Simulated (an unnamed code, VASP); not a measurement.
# One calculation of ScInSbP3, two programs

The input INCAR:

```
SYSTEM = ScInSbP3
PREC = Accurate
ENCUT = 520
EDIFF = 1E-7
ISMEAR = 0
SIGMA = 0.1
LREAL = .FALSE.
LASPH = .TRUE.
NELM = 150
ALGO = Normal
ISIF = 2
LWAVE = .FALSE.
LCHARG = .FALSE.
ISPIN = 2
MAGMOM = 1 0 0 0 0 0
LORBIT = 11
LMAXMIX = 4
GGA = PE
NBANDS = 35
```

File KPOINTS:

```
regular mesh
0
G
  4 4 4
  0 0 0
```

File POSCAR:

```
ScInSbP3
1.0
    4.9658671769      0.0000000000      0.0000000000
    0.0000000000      4.9658671769      0.0000000000
    0.0000000000      0.0000000000      5.8169928725
Sc In Sb P
1 1 1 3
Direct
    0.0000000000      0.0000000000      0.0000000000
    0.5000000000      0.5000000000      0.5000000000
    0.0000000000      0.0000000000      0.5000000000
    0.0000000000      0.5000000000      0.0000000000
    0.5000000000      0.0000000000      0.0000000000
    0.5000000000      0.5000000000      0.0000000000
```

Input for the unnamed code:

```yaml
crystal:
  lattice:
    - [4.9658671769, 0.0, 0.0]
    - [0.0, 4.9658671769, 0.0]
    - [0.0, 0.0, 5.8169928725]
  atoms:
    - { symbol: Sc, position: [0.0, 0.0, 0.0], spin: 1.0 }
    - { symbol: In, position: [0.5, 0.5, 0.5] }
    - { symbol: Sb, position: [0.0, 0.0, 0.5] }
    - { symbol: P, position: [0.0, 0.5, 0.0] }
    - { symbol: P, position: [0.5, 0.0, 0.0] }
    - { symbol: P, position: [0.5, 0.5, 0.0] }
basis:
  ecutwfc: 420
kpoints:
  mp_grid: { grid: [4, 4, 4] }
hamiltonian:
  xc: pbe
scf:
  occupations: { method: gaussian, width: 0.1 }
  lower_state_search: "off"
output:
  forces: true
  stress: true
  eigenvalues: true
  populations: true
magnetization:
  spin_polarized: true
```

Alike in both runs: task single point; functional PBE; k mesh 4 × 4 × 4; occupations gaussian, width 0.1 eV; collinear spin.

```csv
,VASP,unnamed code
version,VASP 6.6.1,unnamed code
potentials or method,"VASP PAW PBE potentials, release 64 (Sc_sv, In_d, Sb, P)","scalar-relativistic, plane waves, PAW"
plane-wave cutoff (eV),520,420
valence electrons in the cell,44,54
```

|  | VASP | unnamed code | unnamed code less VASP |
| --- | --- | --- | --- |
| gap on the k mesh at the Fermi level (eV) | none | none | - |
| pressure (GPa) | -0.1 | -0.1 | 0.00 |
| traceless stress, the component that is largest in VASP (GPa) | 0.07 | 0.09 | +0.022 |
| net moment per atom (μB) | 0.00 | 0.00 | 0.000 |

A gap of «none» marks a metal or a gap that the smearing closes. With one functional, cell and mesh, what is left measures potentials, basis and numerics. VASP's potentials hold 44 valence electrons a cell and the unnamed code's 54, so a difference there can come from the potentials and not from the codes. The unnamed code's warnings: seeded moment not kept.

Neither program's run includes spin-orbit coupling.

Cost of the runs:

|  | unnamed code | VASP |
| --- | --- | --- |
| wall time | 57 s | not given |
| run on | 1 thread | 1 core |
| processor | AMD EPYC 7571 | virtual AMD Turin |
| launch command | `dft run input.yaml --threads 1 --pin off --max-ram 2560MiB --backend cpu --events-out ev --progress --plain --runs-dir out` | `mpirun -np 1 vasp_std > vasp.out` |

Each run was timed once on a shared host, so it is rough. A time includes anything else that the run computed. The unnamed code was a development build.
